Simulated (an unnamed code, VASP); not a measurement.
**SiF2 in VASP and in the unnamed code**

```
CELL_PARAMETERS angstrom
15.00000 0.00000 0.00000
0.00000 15.50000 0.00000
0.00000 0.00000 16.00000
ATOMIC_POSITIONS crystal
Si 0.49943 0.49938 0.45734
F 0.58306 0.50137 0.52034
F 0.41751 0.49925 0.52231
```

Alike in both runs: functional PBEsol; k mesh 1 × 1 × 1; occupations gaussian, width 0.005 eV; no spin polarisation.

The unnamed code relaxed the structure, and its values are those at the end. VASP's run is a single point on that final structure, the one shown.

|  | VASP | unnamed code |
| --- | --- | --- |
| version | VASP 6.6.1 | unnamed code |
| potentials or method | VASP PAW PBE potentials, release 64 (Si, F_h) | scalar-relativistic, plane waves, PAW |
| plane-wave cutoff (eV) | 1010 | 420 |
| valence electrons in the cell | 18 | 18 |

The unnamed code gave:

| Item | Value |
| --- | --- |
| gap on the k mesh at the Fermi level (eV) | 4.10 |
| rms of the force components (eV/Å) | 0.001 |

Problem. What did VASP give for the same quantities?

Solution. gap on the k mesh at the Fermi level (eV): 4.12; rms of the force components (eV/Å): 0.086.

VASP's potentials were made for PBE, not for PBEsol.
